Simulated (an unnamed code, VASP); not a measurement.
Two plane-wave programs on Cu

```
Cu
1.0
     0.00000    1.75482    1.75482
     1.75482    0.00000    1.75482
     1.75482    1.75482    0.00000
Cu
1
Direct
  0.00000 0.00000 0.00000
```

Alike in both runs: functional PBEsol; dispersion D3(BJ); k mesh 20 × 20 × 20; occupations gaussian, width 0.1 eV; no spin polarisation.

The unnamed code relaxed the structure, and its values are those at the end. VASP's run is a single point on that final structure, the one shown.

|  | VASP | unnamed code |
| --- | --- | --- |
| version | VASP 6.6.1 | unnamed code |
| potentials or method | VASP PAW PBE potentials, release 64 (Cu) | scalar-relativistic, plane waves, PAW |
| plane-wave cutoff (eV) | 600 | 420 |
| valence electrons in the cell | 11 | 19 |

|  | VASP | unnamed code | unnamed code less VASP |
| --- | --- | --- | --- |
| gap on the k mesh at the Fermi level (eV) | none | none | - |
| pressure (GPa) | 0.9 | 0.0 | -0.88 |

VASP's potentials were made for PBE, not for PBEsol, and the unnamed code warns of the same on its side. A gap of «none» marks a metal or a gap that the smearing closes. VASP's potentials hold 11 valence electrons a cell and the unnamed code's 19, so a difference there can come from the potentials and not from the codes.

Cost of the runs:

- unnamed code: 12 s of wall time on 2 threads of an Intel Xeon Platinum 8259CL (Skylake/Cascade Lake), started by `dft run input.yaml --threads 2 --pin off --max-ram 5120MiB --backend cpu --events-out ev --progress --plain --runs-dir out`.

Each time is that of a single run on a shared host, so it is rough. The unnamed code's time covers its whole relaxation, of 7 steps. The unnamed code was a development build. These times show the scale of the cost.
